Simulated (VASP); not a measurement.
Input of a VASP 6.6.1 run:

POSCAR

```
Fe
1.0
    2.5565349894      0.0000000000      0.0000000000
   -1.2782674947      2.2140242464      0.0000000000
    0.0000000000      0.0000000000      8.5877633309
Fe
4
Direct
    1.0000000000      1.0000000000      0.0000000000
    0.0000000000      0.0000000000      0.5000000000
    0.3333333333      0.6666666667      0.2500000000
    0.6666666667      0.3333333333      0.7500000000
```

The input INCAR.step1:

```
SYSTEM = Fe
PREC = Accurate
ENCUT = 520
ISMEAR = -1
SIGMA = 0.05
LREAL = .FALSE.
LASPH = .TRUE.
NELM = 150
ISPIN = 2
MAGMOM = 2.917 2.917 2.918 2.918
LMAXMIX = 4
NBANDS = 28
GGA = PE
ALGO = Normal
EDIFF = 1E-4
LWAVE = .TRUE.
LCHARG = .FALSE.
```

The input INCAR.step2:

```
SYSTEM = Fe
PREC = Accurate
ENCUT = 520
EDIFF = 1E-6
ISMEAR = -1
SIGMA = 0.05
LREAL = .FALSE.
LASPH = .TRUE.
NELM = 150
ALGO = Normal
ISIF = 2
LWAVE = .FALSE.
LCHARG = .TRUE.
ISPIN = 2
MAGMOM = 2.917 2.917 2.918 2.918
LORBIT = 11
LMAXMIX = 4
METAGGA = R2SCAN
LMIXTAU = .TRUE.
LELF = .TRUE.
LVHAR = .TRUE.
NBANDS = 28
ISTART = 1
```

File KPOINTS:

```
Automatic mesh
0
G
  19 19 5
  0 0 0
```

Potentials or basis: VASP PAW PBE potentials, release 64 (Fe).

The run is started by

```console
$ cat potpaw_PBE.64/Fe/POTCAR > POTCAR
$ cp INCAR.step1 INCAR
$ mpirun -np 1 vasp_std > vasp.out
$ cp INCAR.step2 INCAR
$ mpirun -np 1 vasp_std > vasp.out
```

(1) What does it give for the pressure?

(2) Predict the site moments.

Results:

(1) -0.2 GPa.

(2) Fe +2.85 μB.

Caveat: the PAW data sets were made with another functional, which shifts forces and pressure a little.

Cost: the r2SCAN single point behind this (4 atoms in its input) took 29 min on one MPI rank of Intel Xeon 8259CL. The host was shared, so the time is rough.
